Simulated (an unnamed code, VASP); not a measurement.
## Two plane-wave programs on AlBP2

```xyz
4
Lattice="1.7822 1.0289 6.0093 -1.7822 1.0289 6.0093 0.0000 -2.0579 6.0093" Properties=species:S:1:pos:R:3 pbc="T T T"
B     1.7822    1.0289    5.9722
Al    0.0000    0.0000    8.9910
P     0.0000    0.0000    6.5972
P     0.0000    0.0000   15.9978
```

Alike in both runs: task single point; functional r2SCAN; k mesh 8 × 8 × 8; no spin polarisation.

|  | VASP | unnamed code |
| --- | --- | --- |
| version | VASP 6.6.1 | unnamed code |
| potentials or method | VASP PAW PBE potentials, release 64 (B, Al, P) | plane waves, PAW |
| plane-wave cutoff (eV) | 550 | 500 |
| occupations | gaussian, width 0.01 eV | fixed |
| valence electrons in the cell | 16 | 16 |

|  | VASP | unnamed code | unnamed code less VASP |
| --- | --- | --- | --- |
| gap on the k mesh at the Fermi level (eV) | 0.98 | 0.97 | -0.009 |
| pressure (GPa) | -3.6 | -3.3 | +0.36 |
| traceless stress, the component that is largest in VASP (GPa) | -0.51 | -0.42 | +0.082 |
| rms of the force components (eV/Å) | 0.065 | 0.057 | -0.0077 |

VASP's potentials were made for PBE, not for r2SCAN. Atom by atom the forces differ by 0.009 eV/Å (rms over components).

Time and hardware:

|  | VASP | unnamed code |
| --- | --- | --- |
| wall time | not given | 7.2 s |
| run on | 1 core | 2 threads |
| processor | Intel Xeon 8481C | Arm Neoverse V2 |
| launch command | `mpirun -np 1 vasp_std > vasp.out` | `dft run input.yaml --threads 2 --pin off --max-ram 2764MiB --backend cpu --events-out ev --progress --plain --runs-dir out` |

Each run was timed once on a shared host, so it is rough. A time includes anything else that the run computed. The unnamed code was a development build. These times show the scale of the cost.
